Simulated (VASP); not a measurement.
# SnF3 (P1) in VASP: single point with LDA

Aim: the single point of SnF3 with LDA.

Program: VASP 6.6.1. These are calculated values, not measurements. Logs are shortened: lines on timing, memory, paths and dates and some standing lists are left out, and cuts for length are marked.

## 1. The cell of the first run

The typed cell holds 16 atoms: a = 6.037 Å, b = 6.037 Å, c = 8.537 Å, α = 90.00°, β = 90.00°, γ = 90.00°.

## 2. Single point, LDA

INCAR reads:

```
SYSTEM = SnF3
PREC = Accurate ; ENCUT = 520
EDIFF = 1E-6 ; ISMEAR = -1
SIGMA = 0.1896 ; LREAL = Auto
LASPH = .TRUE. ; NELM = 100
ALGO = Normal ; ISIF = 2
LWAVE = .FALSE. ; LCHARG = .FALSE.
NBANDS = 84
```

KPOINTS reads:

```
regular mesh
0
G
  4 4 4
  0 0 0
```

POSCAR reads:

```
SnF3
1.0
    4.2686129557      0.0000000000     -4.2686129557
   -4.2686129557      0.0000000000     -4.2686129557
    0.0000000000      8.5372259114      0.0000000000
Sn F
4 12
Direct
    0.5018322925      0.4794122615      0.4865921203
    0.9804729892      0.9977464878      0.9960521901
    0.4794390417      0.4583788551      0.9709120750
    0.0185058417      0.0240847888      0.5065047286
    0.2683268265      0.6787417339      0.9911307522
    0.8035397634      0.2643874430      0.5665157318
    0.5133440439      0.5286713539      0.7504523265
    0.9125939195      0.1264732045      0.3018841614
    0.6332696443      0.1916820645      0.9559438853
    0.2129679083      0.8042719377      0.4249032584
    0.4006086814      0.3450589709      0.1903008247
    0.1018543427      0.0039972380      0.7126380779
    0.6417278263      0.7688467924      0.0032017651
    0.3268633055      0.1766399334      0.4922310483
    0.2256317654      0.1986129289      0.9348071838
    0.8216832850      0.7329909438      0.5363584712
```

Potentials or basis: VASP PAW LDA potentials, release 64 (Sn_d, F).

Started as:

```
cat potpaw_LDA.64/Sn_d/POTCAR potpaw_LDA.64/F/POTCAR > POTCAR
mpirun -np 1 vasp_std > vasp.out
```

OUTCAR:

```text
SYSTEM = SnF3
   PREC = Accurate
   ENCUT = 520
   EDIFF = 1E-6
   ISMEAR = -1
   LREAL = Auto
   LASPH = .TRUE.
   NELM = 100
   ISIF = 2

 ion  position               nearest neighbor table
   1  0.502  0.479  0.487-  14 2.11   7 2.27   6 2.34  16 2.50  10 2.68  11 2.73
   2  0.980  0.998  0.996-  15 1.98   9 2.43  13 2.47  12 2.53   5 2.59   8 2.75
   3  0.479  0.458  0.971-   5 1.85   9 1.86   7 1.94  11 2.05  13 2.13  15 2.21
   4  0.019  0.024  0.507-  12 1.83  10 1.90   8 1.96   6 2.01  14 2.08  16 2.14
   5  0.268  0.679  0.991-   3 1.85   2 2.59
   6  0.804  0.264  0.567-   4 2.01   1 2.34
   7  0.513  0.529  0.750-   3 1.94   1 2.27
   8  0.913  0.126  0.302-   4 1.96   2 2.75
   9  0.633  0.192  0.956-   3 1.86   2 2.43
  10  0.213  0.804  0.425-   4 1.90   1 2.68
  11  0.401  0.345  0.190-   3 2.05   1 2.73
  12  0.102  0.004  0.713-   4 1.83   2 2.53
  13  0.642  0.769  0.003-   3 2.13   2 2.47
  14  0.327  0.177  0.492-   4 2.08   1 2.11
  15  0.226  0.199  0.935-   2 1.98   3 2.21
  16  0.822  0.733  0.536-   4 2.14   1 2.50

  LATTYP: Found a simple tetragonal cell.
 ALAT       =     6.0367303345
 C/A-ratio  =     1.4142135624

  Lattice vectors:

 A1 = (   4.2686129557,   0.0000000000,  -4.2686129557)
 A2 = (  -4.2686129557,   0.0000000000,  -4.2686129557)
 A3 = (   0.0000000000,   8.5372259114,   0.0000000000)

Analysis of symmetry for initial positions (statically):
=====================================================================
 Subroutine PRICEL returns:
 Original cell was already a primitive cell.

 Routine SETGRP: Setting up the symmetry group for a
 simple tetragonal supercell.

 Subroutine GETGRP returns: Found  1 space group operations
 (whereof  1 operations were pure point group operations)
 out of a pool of 16 trial point group operations.

The static configuration has the point symmetry C_1 .

Analysis of symmetry for dynamics (positions and initial velocities):
=====================================================================
 Subroutine PRICEL returns:
 Original cell was already a primitive cell.

 Routine SETGRP: Setting up the symmetry group for a
 simple tetragonal supercell.

 Subroutine GETGRP returns: Found  1 space group operations
 (whereof  1 operations were pure point group operations)
 out of a pool of 16 trial point group operations.

The dynamic configuration has the point symmetry C_1 .

 Subroutine INISYM returns: Found  1 space group operations
 (whereof  1 operations are pure point group operations),
 and found     1 'primitive' translations

----------------------------------------------------------------------------------------

                                     Primitive cell

  volume of cell :     311.1146

  direct lattice vectors                    reciprocal lattice vectors
     4.268612956  0.000000000 -4.268612956     0.117134068  0.000000000 -0.117134068
    -4.268612956  0.000000000 -4.268612956    -0.117134068  0.000000000 -0.117134068
     0.000000000  8.537225911  0.000000000     0.000000000  0.117134068  0.000000000

  length of vectors
     6.036730334  6.036730334  8.537225911     0.165652588  0.165652588  0.117134068

  position of ions in fractional coordinates (direct lattice)
     0.501832292  0.479412262  0.486592120
     0.980472989  0.997746488  0.996052190
     0.479439042  0.458378855  0.970912075
     0.018505842  0.024084789  0.506504729
     0.268326827  0.678741734  0.991130752
     0.803539763  0.264387443  0.566515732
[... 8 lines left out ...]
     0.225631765  0.198612929  0.934807184
     0.821683285  0.732990944  0.536358471

  ion indices of the primitive-cell ions
   primitive index   ion index
                 1           1
                 2           2
                 3           3
                 4           4
                 5           5
                 6           6
[... 8 lines left out ...]
                15          15
                16          16

----------------------------------------------------------------------------------------

 KPOINTS: regular mesh

Automatic generation of k-mesh.
 Grid dimensions read from file:
 generate k-points for:    4    4    4

 Generating k-lattice:

  Cartesian coordinates                     Fractional coordinates (reciprocal lattice)
     0.029283517  0.000000000 -0.029283517     0.250000000  0.000000000  0.000000000
    -0.029283517  0.000000000 -0.029283517     0.000000000  0.250000000  0.000000000
     0.000000000  0.029283517  0.000000000     0.000000000  0.000000000  0.250000000

  Length of vectors
     0.041413147  0.041413147  0.029283517

  Shift w.r.t. Gamma in fractional coordinates (k-lattice)
     0.000000000  0.000000000  0.000000000

 Subroutine IBZKPT returns following result:
 ===========================================

 Found     36 irreducible k-points:

 Following reciprocal coordinates:
            Coordinates               Weight
  0.000000  0.000000  0.000000      1.000000
  0.250000  0.000000  0.000000      2.000000
  0.000000  0.250000  0.000000      2.000000
  0.500000  0.000000  0.000000      1.000000
  0.000000  0.500000  0.000000      1.000000
  0.250000  0.250000  0.000000      2.000000
[... 16 lines left out ...]
 -0.250000  0.500000  0.250000      2.000000
  0.500000 -0.250000  0.250000      2.000000
 [... further k-points ...]
   k-points           NKPTS =     36   k-points in BZ     NKDIM =     36   number of bands    NBANDS=     84
   number of dos      NEDOS =    301   number of ions     NIONS =     16
   total plane-waves  NPLWV = 147456
   dimension x,y,z NGX =    48 NGY =   48 NGZ =   64
   dimension x,y,z NGXF=    96 NGYF=   96 NGZF=  128
   ions per type =               4  12
   NGX,Y,Z   is equivalent  to a cutoff of  13.22, 13.22, 12.46 a.u.
   NGXF,Y,Z  is equivalent  to a cutoff of  26.44, 26.44, 24.93 a.u.
 SYSTEM =  SnF3
   PREC   = accura    normal or accurate (medium, high low for compatibility)
   ISTART =      0    job   : 0-new  1-cont  2-samecut
   ICHARG =      2    charge: 1-file 2-atom 10-const
   ISPIN  =      1    spin polarized calculation?
   LNONCOLLINEAR =      F non collinear calculations
   LSORBIT =      F    spin-orbit coupling
   LASPH  =      T    aspherical Exc in radial PAW
   ENCUT  =  520.0 eV  38.22 Ry    6.18 a.u.  11.22 11.22 15.87*2*pi/ulx,y,z
   NELM   =    100;   NELMIN=  2; NELMDL= -5     # of ELM steps
   EDIFF  = 0.1E-05   stopping-criterion for ELM
   LREAL  =      T    real-space projection
   EDIFFG = 0.1E-04   stopping-criterion for IOM
   NSW    =      0    number of steps for IOM
   IBRION =     -1    ionic relax: 0-MD 1-quasi-New 2-CG
   NFREE  =      0    steps in history (QN), initial steepest desc. (CG)
   ISIF   =      2    stress and relaxation
   ISYM   =      2    0-nonsym 1-usesym 2-fastsym
   POTIM  = 0.5000    time-step for ionic-motion
   TEBEG  =    0.0;   TEEND  =   0.0 temperature during run
   PSTRESS=    0.0 pullay stress
   NELECT =     140.0000    total number of electrons
   NUPDOWN=      -1.0000    fix difference up-down
   EMIN   =  10.00;   EMAX   =-10.00  energy-range for DOS
   EFERMI =   0.00;   METHOD = LEGACY
   ISMEAR =    -1;   SIGMA  =   0.19  broadening in eV -4-tet -1-fermi 0-gaus
   EFERMI_NEDOS =   21; number of points for ismear=-14 and -15
   IALGO  =     38    algorithm
   IMIX   =      4    mixing-type and parameters
     AMIX     =   0.40;   BMIX     =  1.00
     AMIX_MAG =   1.60;   BMIX_MAG =  1.00
  volume/ion in A,a.u.               =      19.44       131.22
  Fermi-wavevector in a.u.,A,eV,Ry     =   1.254519  2.370698 21.413108  1.573819
  Thomas-Fermi vector in A             =   2.388320
   LORBIT       =      0    0 simple, 1 ext, 2 COOP (PROOUT), +10 PAW based schemes
   GGA     = CA    functional components
   LHFCALC =     F    Hartree Fock is set to
   AEXX    =    0.0000 exact exchange contribution
   IVDW    =     0    specifies the selected vdW correction
   LEPSILON=     F    determine dielectric tensor
   LRPA    =     F    only Hartree local field effects (RPA)
 non-spin polarized calculation
  energy-cutoff  :      520.00
  volume of cell :      311.11
 maximum number of plane-waves:      8463
 NGX is ok and might be reduce to    48
   NGX = 23   NGY = 23   NGZ = 31

 number of electron     140.0000026 magnetization

 Free energy of the ion-electron system (eV)
  ---------------------------------------------------
  ext. energy  EPLUGINS =         0.00000000
  ---------------------------------------------------
  free energy    TOTEN  =       -80.42821313 eV

  energy without entropy =      -80.42618091  energy(sigma->0) =      -80.42719702

 E-fermi :   0.7472     XC(G=0):  -8.4508

 val. band max:       -0.6690350045   @ k =   0.5000   0.5000   0.5000
 cond. band min:       1.8743842363   @ k =   0.5000   0.0000   0.5000
 fundamental gap:      2.5434192408
 Fermi energy:         0.7472213058

 k-point     1 :       0.0000    0.0000    0.0000
  band No.  band energies     occupation
      1     -24.3733      2.00000
      2     -23.8846      2.00000
      3     -23.6531      2.00000
      4     -23.2325      2.00000
      5     -23.0776      2.00000
      6     -23.0021      2.00000
[... 74 lines left out ...]
     81       8.0246      0.00000
     82       8.2630      0.00000

 k-point     2 :       0.2500    0.0000    0.0000
  band No.  band energies     occupation
      1     -24.3695      2.00000
      2     -23.8844      2.00000
      3     -23.6526      2.00000
      4     -23.2327      2.00000
      5     -23.0736      2.00000
      6     -23.0015      2.00000
[... 74 lines left out ...]
     81       7.7705      0.00000
     82       8.1731      0.00000
[... 1783 lines left out ...]
     81       7.8298      0.00000
     82       8.0475      0.00000

 k-point    24 :       0.5000   -0.2500    0.2500
  band No.  band energies     occupation
      1     -24.3650      2.00000
      2     -23.8835      2.00000
      3     -23.6504      2.00000
      4     -23.2349      2.00000
      5     -23.0759      2.00000
      6     -23.0060      2.00000
[... 74 lines left out ...]
     81       7.7229      0.00000
     82       7.9776      0.00000

 [... further k-points ...]

 [bands above 82 left out]

------------------------ aborting loop because EDIFF is reached ----------------------------------------

  FORCE on cell =-STRESS in cart. coord.  units (eV):
  Direction    XX          YY          ZZ          XY          YZ          ZX
  --------------------------------------------------------------------------------------
  -------------------------------------------------------------------------------------
  Total        3.9129619      2.3860859     -6.0802385     -1.1453227     -1.4714183     -2.1585961
  in kB       20.1509661     12.2878620    -31.3120047     -5.8981815     -7.5775082    -11.1163353
  external PRESSURE =       0.3756078 kB  Pullay stress =       0.0000000 kB

 VOLUME and BASIS-vectors are now :
 -----------------------------------------------------------------------------
  energy-cutoff  :      520.00
  volume of cell :      311.11
      direct lattice vectors                 reciprocal lattice vectors
     4.268612956  0.000000000 -4.268612956     0.117134068  0.000000000 -0.117134068
    -4.268612956  0.000000000 -4.268612956    -0.117134068  0.000000000 -0.117134068
     0.000000000  8.537225911  0.000000000     0.000000000  0.117134068  0.000000000

 POSITION                                       TOTAL-FORCE (eV/Angst)
 -----------------------------------------------------------------------------------
      0.09570      4.15415     -4.18855         0.115264     -0.419687     -1.028188
     -0.07373      8.50352     -8.44425         0.335353      0.497832      1.573666
      0.08990      8.28890     -4.00318        -0.930264      2.144293     -0.128068
     -0.02381      4.32415     -0.18180        -0.794054     -2.462713      1.771718
     -1.75190      8.46151     -4.04267        -3.066520      0.058676      1.074780
      2.30143      4.83647     -4.55857        -0.031739      0.208242      0.141777
[... 8 lines left out ...]
      0.11533      7.98066     -1.81094        -0.583910     -0.204750     -2.352408
      0.37859      4.57901     -6.63630        -0.842681     -0.233238     -1.089459
 -----------------------------------------------------------------------------------
    total drift:                               -0.001047     -0.002085     -0.000463

  FREE ENERGIE OF THE ION-ELECTRON SYSTEM (eV)
  ---------------------------------------------------
  free  energy   TOTEN  =       -80.4282131314 eV

  energy  without entropy=      -80.4261809126  energy(sigma->0) =      -80.42719702
```

Run time: 17 min. Hardware: 1 thread of Intel Xeon Platinum 8488C (Sapphire Rapids), shared host; peak memory 0.66 GiB.

What came out:

```yaml
Free_energy: -80.4282 eV
Pressure: 0.0 GPa
Largest_force: 3.250 eV/Å
Band_gap_on_the_k_mesh: 2.54 eV (least direct gap 2.79 eV)
```

Forces on the atoms (eV/Å):
```
Sn   0.115 -0.420 -1.028
Sn   0.335  0.498  1.574
Sn  -0.930  2.144 -0.128
Sn  -0.794 -2.463  1.772
F   -3.067  0.059  1.075
F   -0.032  0.208  0.142
F    0.125 -0.843  0.258
F    0.413 -0.520  0.028
F    2.372 -0.362 -0.594
F    1.425 -0.537  0.341
F   -0.147 -0.533 -1.170
F    0.474  2.975  0.234
F    1.812  0.018  0.764
F   -0.676  0.214  0.176
F   -0.584 -0.205 -2.352
F   -0.843 -0.233 -1.089
```

Stress tensor (GPa, compression positive):
```
 2.02 -0.59 -1.11
-0.59  1.23 -0.76
-1.11 -0.76 -3.13
```

Caveat: the stress differs along the axes, from -3 to 2 GPa; the atoms stand as in a frame of molecular dynamics; spin-orbit coupling is left out, which moves the levels of the heavy elements; forces of over 1 eV/Å act on the atoms, so gaps and moduli don't describe the material at rest.
